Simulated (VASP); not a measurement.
# Nb (Fm-3m) in VASP: single point with r2SCAN

Aim: the single point of Nb with r2SCAN.

Program: VASP 6.6.1. These are calculated values, not measurements. Logs are shortened: lines on timing, memory, paths and dates and some standing lists are left out, and cuts for length are marked.

## Step 1: The cell of the first run

The structure is cubic, space group Fm-3m (No. 225). The conventional cell has a = 4.170 Å, b = 4.170 Å, c = 4.170 Å, α = 90.00°, β = 90.00°, γ = 90.00°. Within 3.9 Å of Nb (site symmetry m-3m) lie 12 Nb at 2.95 Å.

This isn't the form of Nb at room conditions, which is bcc.

## Step 2: Single point, r2SCAN

POSCAR

```
Nb
1.0
    0.0000000000      2.0852061398      2.0852061398
    2.0852061398      0.0000000000      2.0852061398
    2.0852061398      2.0852061398      0.0000000000
Nb
1
Direct
    0.0000000000      0.0000000000      0.0000000000
```

INCAR.step1

```
SYSTEM = Nb
  ALGO = Normal
  EDIFF = 1E-5
  ENCUT = 550
  GGA = PE
  GGA_COMPAT = .False.
  ISMEAR = 0
  LASPH = .True.
  LCHARG = .False.
  LREAL = .False.
  LWAVE = .True.
  NBANDS = 12
  NELM = 120
  PREC = Accurate
  SIGMA = 0.1
```

INCAR.step2

```
SYSTEM = Nb
  ALGO = Normal
  EDIFF = 1E-6
  ENCUT = 550
  GGA_COMPAT = .False.
  ISIF = 2
  ISMEAR = 0
  ISTART = 1
  LASPH = .True.
  LCHARG = .True.
  LELF = .True.
  LMIXTAU = .True.
  LREAL = .False.
  LVHAR = .True.
  LWAVE = .False.
  METAGGA = R2SCAN
  NBANDS = 12
  NELM = 120
  PREC = Accurate
  SIGMA = 0.1
```

KPOINTS

```
k-points
0
Gamma
  18 18 18
  0 0 0
```

Potentials or basis: VASP PAW PBE potentials, release 64 (Nb_sv).

Command:

```sh
> cat potpaw_PBE.64/Nb_sv/POTCAR > POTCAR
> cp INCAR.step1 INCAR
> mpirun -np 1 vasp_std > vasp.out
> cp INCAR.step2 INCAR
> mpirun -np 1 vasp_std > vasp.out
```

OUTCAR:

```text
SYSTEM = Nb
   EDIFF = 1E-6
   ENCUT = 550
   ISIF = 2
   ISMEAR = 0
   ISTART = 1
   LASPH = .True.
   LREAL = .False.
   METAGGA = R2SCAN
   NELM = 120
   PREC = Accurate

 ion  position               nearest neighbor table
   1  0.000  0.000  0.000-

  LATTYP: Found a face centered cubic cell.
 ALAT       =     4.1704122796

  Lattice vectors:

 A1 = (   0.0000000000,   2.0852061398,   2.0852061398)
 A2 = (   2.0852061398,   0.0000000000,   2.0852061398)
 A3 = (   2.0852061398,   2.0852061398,   0.0000000000)

Analysis of symmetry for initial positions (statically):
=====================================================================
 Subroutine PRICEL returns:
 Original cell was already a primitive cell.

 Routine SETGRP: Setting up the symmetry group for a
 face centered cubic supercell.

 Subroutine GETGRP returns: Found 48 space group operations
 (whereof 48 operations were pure point group operations)
 out of a pool of 48 trial point group operations.

The static configuration has the point symmetry O_h .

Analysis of symmetry for dynamics (positions and initial velocities):
=====================================================================
 Subroutine PRICEL returns:
 Original cell was already a primitive cell.

 Routine SETGRP: Setting up the symmetry group for a
 face centered cubic supercell.

 Subroutine GETGRP returns: Found 48 space group operations
 (whereof 48 operations were pure point group operations)
 out of a pool of 48 trial point group operations.

The dynamic configuration has the point symmetry O_h .

 Subroutine INISYM returns: Found 48 space group operations
 (whereof 48 operations are pure point group operations),
 and found     1 'primitive' translations

----------------------------------------------------------------------------------------

                                     Primitive cell

  volume of cell :      18.1333

  direct lattice vectors                    reciprocal lattice vectors
     0.000000000  2.085206140  2.085206140    -0.239784446  0.239784446  0.239784446
     2.085206140  0.000000000  2.085206140     0.239784446 -0.239784446  0.239784446
     2.085206140  2.085206140  0.000000000     0.239784446  0.239784446 -0.239784446

  length of vectors
     2.948926803  2.948926803  2.948926803     0.415318844  0.415318844  0.415318844

  position of ions in fractional coordinates (direct lattice)
     0.000000000  0.000000000  0.000000000

  ion indices of the primitive-cell ions
   primitive index   ion index
                 1           1

----------------------------------------------------------------------------------------

 KPOINTS: k-points

Automatic generation of k-mesh.
 Grid dimensions read from file:
 generate k-points for:   18   18   18

 Generating k-lattice:

  Cartesian coordinates                     Fractional coordinates (reciprocal lattice)
    -0.013321358  0.013321358  0.013321358     0.055555556  0.000000000  0.000000000
     0.013321358 -0.013321358  0.013321358     0.000000000  0.055555556  0.000000000
     0.013321358  0.013321358 -0.013321358     0.000000000  0.000000000  0.055555556

  Length of vectors
     0.023073269  0.023073269  0.023073269

  Shift w.r.t. Gamma in fractional coordinates (k-lattice)
     0.000000000  0.000000000  0.000000000

 Subroutine IBZKPT returns following result:
 ===========================================

 Found    195 irreducible k-points:

 Following reciprocal coordinates:
            Coordinates               Weight
  0.000000  0.000000  0.000000      1.000000
  0.055556  0.000000  0.000000      8.000000
  0.111111  0.000000  0.000000      8.000000
  0.166667  0.000000  0.000000      8.000000
  0.222222  0.000000  0.000000      8.000000
  0.277778  0.000000  0.000000      8.000000
[... 16 lines left out ...]
 -0.277778  0.055556  0.000000     24.000000
 -0.222222  0.055556  0.000000     24.000000
 [... further k-points ...]
   k-points           NKPTS =    195   k-points in BZ     NKDIM =    195   number of bands    NBANDS=     12
   number of dos      NEDOS =    301   number of ions     NIONS =      1
   total plane-waves  NPLWV =  13824
   dimension x,y,z NGX =    24 NGY =   24 NGZ =   24
   dimension x,y,z NGXF=    48 NGYF=   48 NGZF=   48
   ions per type =               1
   NGX,Y,Z   is equivalent  to a cutoff of  13.53, 13.53, 13.53 a.u.
   NGXF,Y,Z  is equivalent  to a cutoff of  27.06, 27.06, 27.06 a.u.
 SYSTEM =  Nb
   PREC   = accura    normal or accurate (medium, high low for compatibility)
   ISTART =      1    job   : 0-new  1-cont  2-samecut
   ICHARG =      0    charge: 1-file 2-atom 10-const
   ISPIN  =      1    spin polarized calculation?
   LNONCOLLINEAR =      F non collinear calculations
   LSORBIT =      F    spin-orbit coupling
   LASPH  =      T    aspherical Exc in radial PAW
   ENCUT  =  550.0 eV  40.42 Ry    6.36 a.u.   5.64  5.64  5.64*2*pi/ulx,y,z
   NELM   =    120;   NELMIN=  2; NELMDL=  0     # of ELM steps
   EDIFF  = 0.1E-05   stopping-criterion for ELM
   LREAL  =      F    real-space projection
   EDIFFG = 0.1E-04   stopping-criterion for IOM
   NSW    =      0    number of steps for IOM
   IBRION =     -1    ionic relax: 0-MD 1-quasi-New 2-CG
   NFREE  =      0    steps in history (QN), initial steepest desc. (CG)
   ISIF   =      2    stress and relaxation
   ISYM   =      2    0-nonsym 1-usesym 2-fastsym
   POTIM  = 0.5000    time-step for ionic-motion
   TEBEG  =    0.0;   TEEND  =   0.0 temperature during run
   PSTRESS=    0.0 pullay stress
   NELECT =      13.0000    total number of electrons
   NUPDOWN=      -1.0000    fix difference up-down
   EMIN   =  10.00;   EMAX   =-10.00  energy-range for DOS
   EFERMI =   0.00;   METHOD = LEGACY
   ISMEAR =     0;   SIGMA  =   0.10  broadening in eV -4-tet -1-fermi 0-gaus
   EFERMI_NEDOS =   21; number of points for ismear=-14 and -15
   IALGO  =     38    algorithm
   IMIX   =      4    mixing-type and parameters
     AMIX     =   0.40;   BMIX     =  1.00
     AMIX_MAG =   1.60;   BMIX_MAG =  1.00
  volume/ion in A,a.u.               =      18.13       122.37
  Fermi-wavevector in a.u.,A,eV,Ry     =   1.465200  2.768827 29.209143  2.146811
  Thomas-Fermi vector in A             =   2.581085
   LORBIT       =      0    0 simple, 1 ext, 2 COOP (PROOUT), +10 PAW based schemes
   METAGGA = R2SCAN    functional components
   LHFCALC =     F    Hartree Fock is set to
   AEXX    =    0.0000 exact exchange contribution
   IVDW    =     0    specifies the selected vdW correction
   LEPSILON=     F    determine dielectric tensor
   LRPA    =     F    only Hartree local field effects (RPA)
 non-spin polarized calculation
 Gauss-broadening in eV      SIGMA  =   0.10
  energy-cutoff  :      550.00
  volume of cell :       18.13
 maximum number of plane-waves:       544
   NGX = 11   NGY = 11   NGZ = 11

 number of electron      13.0000000 magnetization

 Free energy of the ion-electron system (eV)
  ---------------------------------------------------
  ext. energy  EPLUGINS =         0.00000000
  ---------------------------------------------------
  free energy    TOTEN  =       -24.50667023 eV

  energy without entropy =      -24.50072308  energy(sigma->0) =      -24.50369666

 E-fermi :  11.4571     XC(G=0): -13.5792

 val. band max:       11.4520809917   @ k =  -0.3889   0.3333   0.0556
 cond. band min:      11.4578992911   @ k =   0.0556   0.0000   0.0000
 fundamental gap:      0.0058182994
 Fermi energy:        11.4570950479

 k-point     1 :       0.0000    0.0000    0.0000
  band No.  band energies     occupation
      1     -45.1432      2.00000
      2     -19.7060      2.00000
      3     -19.7060      2.00000
      4     -19.7060      2.00000
      5       4.7677      2.00000
      6      11.5631      0.13377
      7      11.5631      0.13377
      8      11.5631      0.13377
      9      14.5145      0.00000
     10      14.5145      0.00000
     11      23.7214      0.00000
     12      29.1207      0.00000

 k-point     2 :       0.0556    0.0000    0.0000
  band No.  band energies     occupation
      1     -45.1360      2.00000
      2     -19.7518      2.00000
      3     -19.7115      2.00000
      4     -19.7115      2.00000
      5       4.8938      2.00000
      6      11.4579      0.99093
      7      11.6214      0.02016
      8      11.6214      0.02016
      9      14.4593      0.00000
     10      14.4593      0.00000
     11      23.9817      0.00000
     12      28.5468      0.00000

 k-point     3 :       0.1111    0.0000    0.0000
  band No.  band energies     occupation
      1     -45.1153      2.00000
      2     -19.8824      2.00000
      3     -19.7274      2.00000
      4     -19.7274      2.00000
      5       5.2557      2.00000
      6      11.1885      1.99985
      7      11.7743      0.00001
      8      11.7743      0.00001
      9      14.3328      0.00000
     10      14.3328      0.00000
     11      24.6829      0.00000
     12      27.4367      0.00000
[... 286 lines left out ...]
 k-point    23 :      -0.2778    0.0556    0.0000
  band No.  band energies     occupation
      1     -44.9834      2.00000
      2     -20.6353      2.00000
      3     -19.8713      2.00000
      4     -19.8083      2.00000
      5       7.1757      2.00000
      6      10.7214      2.00000
      7      11.7920      0.00000
      8      11.9516      0.00000
      9      14.5020      0.00000
     10      15.4787      0.00000
     11      23.9725      0.00000
     12      27.5017      0.00000

 k-point    24 :      -0.2222    0.0556    0.0000
  band No.  band energies     occupation
      1     -45.0250      2.00000
      2     -20.4009      2.00000
      3     -19.8390      2.00000
      4     -19.7764      2.00000
      5       6.7172      2.00000
      6      10.5377      2.00000
      7      11.9628      0.00000
      8      12.0958      0.00000
      9      14.0228      0.00000
     10      14.9527      0.00000
     11      24.7505      0.00000
     12      27.5188      0.00000

 [... further k-points ...]
[... 5 lines left out ...]
  --------------------------------------------------------------------------------------
  -------------------------------------------------------------------------------------
  Total        0.5988315      0.5988315      0.5988315     -0.0000000     -0.0000000      0.0000000
  in kB       52.9100565     52.9100565     52.9100565     -0.0000000     -0.0000000      0.0000000
  external PRESSURE =      52.9100565 kB  Pullay stress =       0.0000000 kB

 VOLUME and BASIS-vectors are now :
 -----------------------------------------------------------------------------
  energy-cutoff  :      550.00
  volume of cell :       18.13
      direct lattice vectors                 reciprocal lattice vectors
     0.000000000  2.085206140  2.085206140    -0.239784446  0.239784446  0.239784446
     2.085206140  0.000000000  2.085206140     0.239784446 -0.239784446  0.239784446
     2.085206140  2.085206140  0.000000000     0.239784446  0.239784446 -0.239784446

 POSITION                                       TOTAL-FORCE (eV/Angst)
 -----------------------------------------------------------------------------------
      0.00000      0.00000      0.00000         0.000000      0.000000      0.000000
 -----------------------------------------------------------------------------------
    total drift:                                0.000000     -0.000000     -0.000000

  FREE ENERGIE OF THE ION-ELECTRON SYSTEM (eV)
  ---------------------------------------------------
  free  energy   TOTEN  =       -24.5066702282 eV

  energy  without entropy=      -24.5007230831  energy(sigma->0) =      -24.50369666
```

It took 2 min on 1 thread of Intel Xeon 8481C, shared host; peak memory 0.18 GiB.

Results:

| Property | Result |
| --- | --- |
| Free energy | -24.5067 eV |
| Pressure | 5.3 GPa |
| Band gap on the k mesh | zero (an odd number of electrons rules out a gap without spin polarisation) |

Levels at points of the mesh, in eV from the Fermi level:
```csv
k point,band 3,band 4,band 5,band 6,band 7,band 8,band 9,band 10
"(0.00, 0.00, 0.00)",-31.16,-31.16,-6.69,0.11,0.11,0.11,3.06,3.06
"(0.50, 0.00, 0.00)",-31.34,-31.34,-4.20,-0.05,-0.05,1.39,5.11,5.11
"(0.50, 0.50, 0.00)",-31.66,-31.66,-4.45,-3.71,3.85,5.16,5.66,5.66
```

Caveat: the cell stands under pressure; the PAW data sets were made with another functional, which shifts forces and pressure a little.
